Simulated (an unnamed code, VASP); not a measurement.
Two plane-wave programs on CaF2

Contents of INCAR:

```
PREC = Accurate
ENCUT = 600
EDIFF = 1E-6
ISMEAR = -1
SIGMA = 0.05
LREAL = F
LASPH = T
NELM = 120
ALGO = Normal
ISIF = 2
LWAVE = F
LCHARG = F
GGA = VW
NBANDS = 19
GGA_COMPAT = F
```

The input KPOINTS:

```
regular mesh
0
Gamma
  8 8 8
```

File POSCAR:

```
CaF2
1.0
    0.0000000000      2.7126705887      2.7126705887
    2.7126705887      0.0000000000      2.7126705887
    2.7126705887      2.7126705887      0.0000000000
Ca F
1 2
Direct
    0.0000000000      0.0000000000      0.0000000000
    0.7500000000      0.7500000000      0.7500000000
    0.2500000000      0.2500000000      0.2500000000
```

The input input.yaml:

```yaml
crystal:
  lattice:
    - [0.0, 2.7126705887, 2.7126705887]
    - [2.7126705887, 0.0, 2.7126705887]
    - [2.7126705887, 2.7126705887, 0.0]
  atoms:
    - { symbol: Ca, position: [0.0, 0.0, 0.0] }
    - { symbol: F, position: [0.75, 0.75, 0.75] }
    - { symbol: F, position: [0.25, 0.25, 0.25] }
hamiltonian:
  xc: { exchange: slater, correlation: vwn5 }
  pseudopotentials: { kind: paw }
kpoints:
  mp_grid: { grid: [8, 8, 8] }
scf:
  occupations: { method: fermi_dirac, width: 0.05 }
output:
  forces: true
  stress: true
  eigenvalues: true
```

Alike in both runs: task single point; functional SVWN5; k mesh 8 × 8 × 8; occupations fermi-dirac, width 0.05 eV; no spin polarisation.

|  | VASP | unnamed code |
| --- | --- | --- |
| version | VASP 6.6.1 | unnamed code |
| potentials or method | VASP PAW PBE potentials, release 64 (Ca_sv, F) | unnamed-code PAW |
| plane-wave cutoff (eV) | 600 | 420 |
| valence electrons in the cell | 24 | 24 |

```tsv
	VASP	unnamed code	unnamed code less VASP
gap on the k mesh at the Fermi level (eV)	7.03	7.05	+0.017
least direct gap on the mesh (eV)	7.30	7.31	+0.016
pressure (GPa)	-4.8	-5.0	-0.26
```

VASP's potentials were made for PBE, not for SVWN5.

How long it took:

|  | VASP | unnamed code |
| --- | --- | --- |
| wall time | not given | 0.69 s |
| run on | 1 core | 2 threads |
| processor | Intel Xeon 8259CL | Arm Neoverse V1 |
| launch command | `mpirun -np 1 vasp_std > vasp.out` | `dft run input.yaml --threads 2 --pin off --max-ram 5120MiB --backend cpu --events-out ev --progress --plain --runs-dir out` |

Each run was timed once on a host shared with other jobs, which can slow it. A time includes anything else that the run computed. The unnamed code was a development build.
